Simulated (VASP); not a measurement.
Write the native input for VASP 6.6.1 that does the following.

```
Task                   : single point
Functional             : PBE
Potentials or basis    : VASP PAW PBE potentials, release 64 (Sc_sv, Sn_d, Se)
Cutoff                 : 520 eV
k mesh                 : 3 × 3 × 2
Occupations            : gaussian, width 0.15 eV
Spin                   : no spin polarisation
Dipole correction      : no
Further INCAR settings : ALGO = Normal; EDIFF = 1e-06; NBANDS = 43
```

The structure of Sc2SnSe5 lies in POSCAR:

```
Sc2SnSe5
1.0
    4.9520531314      0.0000000000      0.0000000000
    0.0000000000      4.9520531314      0.0000000000
    0.0000000000      0.0000000000      7.1799296820
Sc Sn Se
2 1 5
Direct
    0.0000000000      0.0000000000      0.0000000000
    0.5000000000      0.5000000000      0.5000000000
    0.0000000000      0.0000000000      0.5000000000
    0.0000000000      0.5000000000      0.2657453920
    0.5000000000      0.0000000000      0.7342546080
    0.5000000000      0.0000000000      0.2657453920
    0.0000000000      0.5000000000      0.7342546080
    0.5000000000      0.5000000000      0.0000000000
```

The cell was generated, and may not be a known phase.

The input as run:

INCAR

```
  PREC = Accurate
  ENCUT = 520
  EDIFF = 1E-6
  ISMEAR = 0
  SIGMA = 0.15
  LREAL = F
  LASPH = T
  NELM = 100
  ALGO = Normal
  ISIF = 2
  LWAVE = F
  LCHARG = F
  GGA = PE
  NBANDS = 43
```

KPOINTS

```
regular mesh
0
Gamma
  3 3 2
```

Potentials or basis: VASP PAW PBE potentials, release 64 (Sc_sv, Sn_d, Se).

Command:

```bash
$ cat potpaw_PBE.64/Sc_sv/POTCAR potpaw_PBE.64/Sn_d/POTCAR potpaw_PBE.64/Se/POTCAR > POTCAR
$ mpirun -np 1 vasp_std > vasp.out
```

Results of the run:

```json
{
 "Pressure": "-0.4 GPa",
 "Largest force": "0.031 eV/Å",
 "Band gap on the k mesh": "zero (bands 33 and 34 overlap by 0.43 eV)"
}
```

Caveat: the k points lie up to 0.44 Å⁻¹ apart; semilocal functionals underestimate gaps, and a narrow one can read as zero; spin-orbit coupling is left out, which moves the levels of the heavy elements.

Wall time 64 s on 1 thread of Intel Xeon 8481C, with other jobs on the host, peak memory 0.29 GiB.
